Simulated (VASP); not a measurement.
# La2Ta (Fd-3m) in VASP: single point with PBE

Aim: the single point of La2Ta with PBE.

Program: VASP 6.6.1. These are calculated values, not measurements. Logs are shortened: lines on timing, memory, paths and dates and some standing lists are left out, and cuts for length are marked.

## 1. The cell of the first run

Symmetry: Fd-3m, No. 227, cubic system. Conventional cell: a = 8.760 Å, b = 8.760 Å, c = 8.760 Å, α = 90.00°, β = 90.00°, γ = 90.00°. Within 4.1 Å of La (site symmetry -3m) lie 6 La at 3.10 Å and 6 Ta at 3.63 Å. Ta (site symmetry -43m) has 12 La at 3.63 Å and 4 Ta at 3.79 Å within 4.8 Å.

The cell was generated, and may not be a known phase.

## 2. Single point, PBE

INCAR

```
PREC = Accurate
ENCUT = 500
EDIFF = 1E-6
ISMEAR = 0
SIGMA = 0.2
LREAL = False
LASPH = True
NELM = 200
ALGO = Normal
ISIF = 2
LWAVE = False
LCHARG = False
GGA = PE
NBANDS = 42
GGA_COMPAT = False
LMAXMIX = 6
```

KPOINTS

```
regular mesh
0
Gamma
  3 3 3
```

POSCAR

```
La2Ta
1.0
    0.0000000000      4.3800161314      4.3800161314
    4.3800161314      0.0000000000      4.3800161314
    4.3800161314      4.3800161314      0.0000000000
La Ta
4 2
Direct
    0.6250000000      0.6250000000      0.6250000000
    0.1250000000      0.6250000000      0.6250000000
    0.6250000000      0.1250000000      0.6250000000
    0.6250000000      0.6250000000      0.1250000000
    0.0000000000      0.0000000000      0.0000000000
    0.2500000000      0.2500000000      0.2500000000
```

Potentials or basis: VASP PAW PBE potentials, release 64 (La, Ta_pv).

Run with:

```
cat potpaw_PBE.64/La/POTCAR potpaw_PBE.64/Ta_pv/POTCAR > POTCAR
mpirun -np 1 vasp_std > vasp.out
```

OUTCAR:

```text
PREC = Accurate
   ENCUT = 500
   EDIFF = 1E-6
   ISMEAR = 0
   LREAL = False
   LASPH = True
   NELM = 200
   ISIF = 2
   GGA = PE

 ion  position               nearest neighbor table
   1  0.625  0.625  0.625-   2 3.10   3 3.10   4 3.10   4 3.10   3 3.10   2 3.10   6 3.63   5 3.63
                             6 3.63   5 3.63   6 3.63   5 3.63
   2  0.125  0.625  0.625-   1 3.10   4 3.10   3 3.10   1 3.10   3 3.10   4 3.10   6 3.63   5 3.63
                             5 3.63   6 3.63   5 3.63   6 3.63
   3  0.625  0.125  0.625-   1 3.10   4 3.10   1 3.10   2 3.10   4 3.10   2 3.10   6 3.63   5 3.63
                             6 3.63   5 3.63   6 3.63   5 3.63
   4  0.625  0.625  0.125-   1 3.10   1 3.10   2 3.10   3 3.10   3 3.10   2 3.10   6 3.63   5 3.63
                             6 3.63   5 3.63   6 3.63   5 3.63
   5  0.000  0.000  0.000-   4 3.63   4 3.63   2 3.63   3 3.63   2 3.63   3 3.63   1 3.63   1 3.63
                             1 3.63   2 3.63   3 3.63   4 3.63
   6  0.250  0.250  0.250-   2 3.63   3 3.63   4 3.63   4 3.63   3 3.63   1 3.63   2 3.63   1 3.63
                             1 3.63   3 3.63   2 3.63   4 3.63

  LATTYP: Found a face centered cubic cell.
 ALAT       =     8.7600322628

  Lattice vectors:

 A1 = (   0.0000000000,   4.3800161314,   4.3800161314)
 A2 = (   4.3800161314,   0.0000000000,   4.3800161314)
 A3 = (   4.3800161314,   4.3800161314,   0.0000000000)

Analysis of symmetry for initial positions (statically):
=====================================================================
 Subroutine PRICEL returns:
 Original cell was already a primitive cell.

 Routine SETGRP: Setting up the symmetry group for a
 face centered cubic supercell.

 Subroutine GETGRP returns: Found 48 space group operations
 (whereof 24 operations were pure point group operations)
 out of a pool of 48 trial point group operations.

The static configuration has the point symmetry T_d .
 The point group associated with its full space group is O_h .

Analysis of symmetry for dynamics (positions and initial velocities):
=====================================================================
 Subroutine PRICEL returns:
 Original cell was already a primitive cell.

 Routine SETGRP: Setting up the symmetry group for a
 face centered cubic supercell.

 Subroutine GETGRP returns: Found 48 space group operations
 (whereof 24 operations were pure point group operations)
 out of a pool of 48 trial point group operations.

The dynamic configuration has the point symmetry T_d .
 The point group associated with its full space group is O_h .

 Subroutine INISYM returns: Found 48 space group operations
 (whereof 24 operations are pure point group operations),
 and found     1 'primitive' translations

----------------------------------------------------------------------------------------

                                     Primitive cell

  volume of cell :     168.0572

  direct lattice vectors                    reciprocal lattice vectors
     0.000000000  4.380016131  4.380016131    -0.114154831  0.114154831  0.114154831
     4.380016131  0.000000000  4.380016131     0.114154831 -0.114154831  0.114154831
     4.380016131  4.380016131  0.000000000     0.114154831  0.114154831 -0.114154831

  length of vectors
     6.194278216  6.194278216  6.194278216     0.197721967  0.197721967  0.197721967

  position of ions in fractional coordinates (direct lattice)
     0.625000000  0.625000000  0.625000000
     0.125000000  0.625000000  0.625000000
     0.625000000  0.125000000  0.625000000
     0.625000000  0.625000000  0.125000000
     0.000000000  0.000000000  0.000000000
     0.250000000  0.250000000  0.250000000

  ion indices of the primitive-cell ions
   primitive index   ion index
                 1           1
                 2           2
                 3           3
                 4           4
                 5           5
                 6           6

----------------------------------------------------------------------------------------

 KPOINTS: regular mesh

Automatic generation of k-mesh.
 Grid dimensions read from file:
 generate k-points for:    3    3    3

 Generating k-lattice:

  Cartesian coordinates                     Fractional coordinates (reciprocal lattice)
    -0.038051610  0.038051610  0.038051610     0.333333333  0.000000000  0.000000000
     0.038051610 -0.038051610  0.038051610     0.000000000  0.333333333  0.000000000
     0.038051610  0.038051610 -0.038051610     0.000000000  0.000000000  0.333333333

  Length of vectors
     0.065907322  0.065907322  0.065907322

  Shift w.r.t. Gamma in fractional coordinates (k-lattice)
     0.000000000  0.000000000  0.000000000

 Subroutine IBZKPT returns following result:
 ===========================================

 Found      4 irreducible k-points:

 Following reciprocal coordinates:
            Coordinates               Weight
  0.000000  0.000000  0.000000      1.000000
  0.333333  0.000000  0.000000      8.000000
  0.333333  0.333333  0.000000      6.000000
 -0.333333  0.333333  0.000000     12.000000
   k-points           NKPTS =      4   k-points in BZ     NKDIM =      4   number of bands    NBANDS=     42
   number of dos      NEDOS =    301   number of ions     NIONS =      6
   total plane-waves  NPLWV = 110592
   dimension x,y,z NGX =    48 NGY =   48 NGZ =   48
   dimension x,y,z NGXF=    96 NGYF=   96 NGZF=   96
   ions per type =               4   2
   NGX,Y,Z   is equivalent  to a cutoff of  12.88, 12.88, 12.88 a.u.
   NGXF,Y,Z  is equivalent  to a cutoff of  25.77, 25.77, 25.77 a.u.
 SYSTEM =  unknown system
   PREC   = accura    normal or accurate (medium, high low for compatibility)
   ISTART =      0    job   : 0-new  1-cont  2-samecut
   ICHARG =      2    charge: 1-file 2-atom 10-const
   ISPIN  =      1    spin polarized calculation?
   LNONCOLLINEAR =      F non collinear calculations
   LSORBIT =      F    spin-orbit coupling
   LASPH  =      T    aspherical Exc in radial PAW
   ENCUT  =  500.0 eV  36.75 Ry    6.06 a.u.  11.29 11.29 11.29*2*pi/ulx,y,z
   NELM   =    200;   NELMIN=  2; NELMDL= -5     # of ELM steps
   EDIFF  = 0.1E-05   stopping-criterion for ELM
   LREAL  =      F    real-space projection
   EDIFFG = 0.1E-04   stopping-criterion for IOM
   NSW    =      0    number of steps for IOM
   IBRION =     -1    ionic relax: 0-MD 1-quasi-New 2-CG
   NFREE  =      0    steps in history (QN), initial steepest desc. (CG)
   ISIF   =      2    stress and relaxation
   ISYM   =      2    0-nonsym 1-usesym 2-fastsym
   POTIM  = 0.5000    time-step for ionic-motion
   TEBEG  =    0.0;   TEEND  =   0.0 temperature during run
   PSTRESS=    0.0 pullay stress
   NELECT =      66.0000    total number of electrons
   NUPDOWN=      -1.0000    fix difference up-down
   EMIN   =  10.00;   EMAX   =-10.00  energy-range for DOS
   EFERMI =   0.00;   METHOD = LEGACY
   ISMEAR =     0;   SIGMA  =   0.20  broadening in eV -4-tet -1-fermi 0-gaus
   EFERMI_NEDOS =   21; number of points for ismear=-14 and -15
   IALGO  =     38    algorithm
   IMIX   =      4    mixing-type and parameters
     AMIX     =   0.40;   BMIX     =  1.00
     AMIX_MAG =   1.60;   BMIX_MAG =  1.00
  volume/ion in A,a.u.               =      28.01       189.02
  Fermi-wavevector in a.u.,A,eV,Ry     =   1.198865  2.265527 19.555358  1.437278
  Thomas-Fermi vector in A             =   2.334743
   LORBIT       =      0    0 simple, 1 ext, 2 COOP (PROOUT), +10 PAW based schemes
   GGA     = PE    functional components
   LHFCALC =     F    Hartree Fock is set to
   AEXX    =    0.0000 exact exchange contribution
   IVDW    =     0    specifies the selected vdW correction
   LEPSILON=     F    determine dielectric tensor
   LRPA    =     F    only Hartree local field effects (RPA)
 non-spin polarized calculation
 Gauss-broadening in eV      SIGMA  =   0.20
  energy-cutoff  :      500.00
  volume of cell :      168.06
 maximum number of plane-waves:      4279
 NGX is ok and might be reduce to    48

 number of electron      66.0000005 magnetization

 Free energy of the ion-electron system (eV)
  ---------------------------------------------------
  ext. energy  EPLUGINS =         0.00000000
  ---------------------------------------------------
  free energy    TOTEN  =       -36.52456562 eV

  energy without entropy =      -36.32490098  energy(sigma->0) =      -36.42473330

 E-fermi :   8.1594     XC(G=0): -10.6477

 val. band max:        8.1511788663   @ k =   0.3333   0.3333   0.0000
 cond. band min:       8.2251950618   @ k =   0.3333   0.0000   0.0000
 fundamental gap:      0.0740161955
 Fermi energy:         8.1594085715

 k-point     1 :       0.0000    0.0000    0.0000
  band No.  band energies     occupation
      1     -26.7940      2.00000
      2     -26.7940      2.00000
      3     -26.7940      2.00000
      4     -26.7738      2.00000
      5     -26.7738      2.00000
      6     -26.7738      2.00000
[... 34 lines left out ...]
     41       9.6244      0.00000
     42       9.8069      0.00000

 k-point     2 :       0.3333    0.0000    0.0000
  band No.  band energies     occupation
      1     -26.7954      2.00000
      2     -26.7954      2.00000
      3     -26.7945      2.00000
      4     -26.7754      2.00000
      5     -26.7725      2.00000
      6     -26.7725      2.00000
[... 34 lines left out ...]
     41       9.6692      0.00000
     42       9.7774      0.00000

 k-point     3 :       0.3333    0.3333    0.0000
  band No.  band energies     occupation
      1     -26.7972      2.00000
      2     -26.7972      2.00000
      3     -26.7893      2.00000
      4     -26.7803      2.00000
      5     -26.7710      2.00000
      6     -26.7710      2.00000
[... 34 lines left out ...]
     41       9.4122      0.00000
     42       9.7615      0.00000

 k-point     4 :      -0.3333    0.3333    0.0000
  band No.  band energies     occupation
      1     -26.7998      2.00000
      2     -26.7970      2.00000
      3     -26.7882      2.00000
      4     -26.7805      2.00000
      5     -26.7711      2.00000
      6     -26.7702      2.00000
[... 34 lines left out ...]
     41       9.2417      0.00000
     42       9.5658      0.00000

------------------------ aborting loop because EDIFF is reached ----------------------------------------

  FORCE on cell =-STRESS in cart. coord.  units (eV):
  Direction    XX          YY          ZZ          XY          YZ          ZX
  --------------------------------------------------------------------------------------
  -------------------------------------------------------------------------------------
  Total       -0.2070041     -0.2070041     -0.2070041      0.0000000      0.0000000      0.0000000
  in kB       -1.9734786     -1.9734786     -1.9734786      0.0000000      0.0000000      0.0000000
  external PRESSURE =      -1.9734786 kB  Pullay stress =       0.0000000 kB

 VOLUME and BASIS-vectors are now :
 -----------------------------------------------------------------------------
  energy-cutoff  :      500.00
  volume of cell :      168.06
      direct lattice vectors                 reciprocal lattice vectors
     0.000000000  4.380016131  4.380016131    -0.114154831  0.114154831  0.114154831
     4.380016131  0.000000000  4.380016131     0.114154831 -0.114154831  0.114154831
     4.380016131  4.380016131  0.000000000     0.114154831  0.114154831 -0.114154831

 POSITION                                       TOTAL-FORCE (eV/Angst)
 -----------------------------------------------------------------------------------
      5.47502      5.47502      5.47502         0.000000      0.000000     -0.000000
      5.47502      3.28501      3.28501         0.000000      0.000000     -0.000000
      3.28501      5.47502      3.28501         0.000000      0.000000      0.000000
      3.28501      3.28501      5.47502         0.000000      0.000000      0.000000
      0.00000      0.00000      0.00000         0.000000      0.000000      0.000000
      2.19001      2.19001      2.19001        -0.000000     -0.000000     -0.000000
 -----------------------------------------------------------------------------------
    total drift:                                0.000000     -0.000000     -0.000000

  FREE ENERGIE OF THE ION-ELECTRON SYSTEM (eV)
  ---------------------------------------------------
  free  energy   TOTEN  =       -36.5245656156 eV

  energy  without entropy=      -36.3249009767  energy(sigma->0) =      -36.42473330
```

It took 93 s on 1 thread of Intel Xeon 8481C, shared host; peak memory 0.32 GiB.

What came out:

| Item | Value |
| --- | --- |
| Free energy | -36.5246 eV |
| Pressure | -0.2 GPa |
| Band gap on the k mesh | zero (bands 33 and 34 overlap by 0.22 eV) |

Caveat: the k points lie up to 0.41 Å⁻¹ apart; spin-orbit coupling is left out, which moves the levels of the heavy elements.

The gap in the log of VASP goes by the Fermi energy; the results here count the filled bands.